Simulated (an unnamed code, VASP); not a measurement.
**One calculation of Mg5CdS6, two programs**

The input INCAR:

```
SYSTEM = Mg5CdS6
PREC = Accurate
ENCUT = 520
EDIFF = 1E-6
ISMEAR = 0
SIGMA = 0.1
LREAL = .FALSE.
LASPH = .TRUE.
NELM = 60
ALGO = Normal
ISIF = 2
LWAVE = .FALSE.
LCHARG = .TRUE.
GGA = PE
LELF = .TRUE.
LVHAR = .TRUE.
NBANDS = 41
```

The input KPOINTS:

```
Automatic mesh
0
G
  6 6 1
  0 0 0
```

POSCAR

```
Mg5CdS6
1.0
    3.7350567000      0.0000000000      0.0000000000
    0.0000000000      3.7350567000      0.0000000000
    0.0000000000      0.0000000000     15.8645457000
Mg Cd S
5 1 6
Direct
    0.0000000000      0.0000000000      0.6634560000
    0.5000000000      0.5000000000      0.5000000000
    0.0000000000      0.0000000000      0.3365440000
    0.5000000000      0.5000000000      0.1710080000
    0.5000000000      0.5000000000      0.8289920000
    0.0000000000      0.0000000000      0.0000000000
    0.0000000000      0.0000000000      0.5000000000
    0.5000000000      0.5000000000      0.3358990000
    0.0000000000      0.0000000000      0.1727910000
    0.5000000000      0.5000000000      0.0000000000
    0.0000000000      0.0000000000      0.8272090000
    0.5000000000      0.5000000000      0.6641010000
```

Input for the unnamed code:

```yaml
crystal:
  lattice:
    - [3.7350567, 0.0, 0.0]
    - [0.0, 3.7350567, 0.0]
    - [0.0, 0.0, 15.8645457]
  atoms:
    - { symbol: Mg, position: [0.0, 0.0, 0.663456] }
    - { symbol: Mg, position: [0.5, 0.5, 0.5] }
    - { symbol: Mg, position: [0.0, 0.0, 0.336544] }
    - { symbol: Mg, position: [0.5, 0.5, 0.171008] }
    - { symbol: Mg, position: [0.5, 0.5, 0.828992] }
    - { symbol: Cd, position: [0.0, 0.0, 0.0] }
    - { symbol: S, position: [0.0, 0.0, 0.5] }
    - { symbol: S, position: [0.5, 0.5, 0.335899] }
    - { symbol: S, position: [0.0, 0.0, 0.172791] }
    - { symbol: S, position: [0.5, 0.5, 0.0] }
    - { symbol: S, position: [0.0, 0.0, 0.827209] }
    - { symbol: S, position: [0.5, 0.5, 0.664101] }
basis:
  ecutwfc: 420
kpoints:
  mp_grid: { grid: [6, 6, 1] }
hamiltonian:
  xc: pbe
scf:
  occupations: { method: gaussian, width: 0.1 }
  lower_state_search: "off"
output:
  forces: true
  stress: true
  eigenvalues: true
```

Alike in both runs: task single point; functional PBE; k mesh 6 × 6 × 1; occupations gaussian, width 0.1 eV; no spin polarisation.

|  | VASP | unnamed code |
| --- | --- | --- |
| version | VASP 6.6.1 | unnamed code |
| potentials or method | VASP PAW PBE potentials, release 64 (Mg, Cd, S) | scalar-relativistic, plane waves, PAW |
| plane-wave cutoff (eV) | 520 | 420 |
| valence electrons in the cell | 58 | 106 |

The unnamed code gave:

```
gap on the k mesh at the Fermi level (eV)                     : 1.17
least direct gap on the mesh (eV)                             : 1.95
pressure (GPa)                                                : 0.0
traceless stress, the component that is largest in VASP (GPa) : -0.04
rms of the force components (eV/Å)                            : 0.001
```

Question: What did VASP give for the same quantities?

Answer: gap on the k mesh at the Fermi level (eV): 1.17; least direct gap on the mesh (eV): 1.94; pressure (GPa): -0.1; traceless stress, the component that is largest in VASP (GPa): -0.06; rms of the force components (eV/Å): 0.007.

Atom by atom the forces differ by 0.006 eV/Å (rms over components). With one functional, cell and mesh, what is left measures potentials, basis and numerics. VASP's potentials hold 58 valence electrons a cell and the unnamed code's 106, so a difference there can come from the potentials and not from the codes.

Cost of the runs:

- unnamed code: 1.4 s of wall time on 4 threads of an Intel Xeon 6975P-C (Granite Rapids), started by `dft run input.yaml --threads 4 --pin off --max-ram 8192MiB --backend cpu --events-out ev --progress --plain --runs-dir out`.

Each time is that of a single run on a host shared with other jobs, which can slow it. A run may also have computed things that aren't shown. The unnamed code was a development build.
